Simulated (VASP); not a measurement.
Set up this calculation in VASP 6.6.1, as the native input.

| Quantity | Value |
| --- | --- |
| Task | single point |
| Functional | PBEsol |
| Potentials or basis | VASP PAW PBE potentials, release 64 (Pt) |
| Cutoff | 500 eV |
| k mesh | 20 × 20 × 20 |
| Occupations | methfessel-paxton, width 0.05 eV |
| Spin | no spin polarisation |
| Dipole correction | no |
| Further INCAR settings | ALGO = Normal; EDIFF = 1e-06; NBANDS = 11 |

The structure of Pt lies in POSCAR:

```
Pt
1.0
    0.0000000000      1.9588291360      1.9588291360
    1.9588291360      0.0000000000      1.9588291360
    1.9588291360      1.9588291360      0.0000000000
Pt
1
Direct
    0.0000000000      0.0000000000      0.0000000000
```

The input as run:

INCAR

```
SYSTEM = Pt
  PREC = Accurate
  ENCUT = 500
  EDIFF = 1E-6
  ISMEAR = 1
  SIGMA = 0.05
  LREAL = .False.
  LASPH = .True.
  NELM = 120
  ALGO = Normal
  ISIF = 2
  LWAVE = .False.
  LCHARG = .False.
  GGA = PS
  NBANDS = 11
  GGA_COMPAT = .False.
```

KPOINTS

```
Automatic mesh
0
Gamma
  20 20 20
  0 0 0
```

Potentials or basis: VASP PAW PBE potentials, release 64 (Pt).

Run with:

```sh
$ cat potpaw_PBE.64/Pt/POTCAR > POTCAR
$ mpirun -np 1 vasp_std > vasp.out
```

It gave:

```yaml
Pressure: -0.4 GPa
Band_gap_on_the_k_mesh: zero (bands 5 and 6 overlap by 2.25 eV)
```

Caveat: the PAW data sets were made with another functional, which shifts forces and pressure a little; spin-orbit coupling is left out, which moves the levels of the heavy elements.

Run time: 42 s on 1 thread of Intel Xeon 8259CL, on a shared host, peak memory 0.16 GiB.
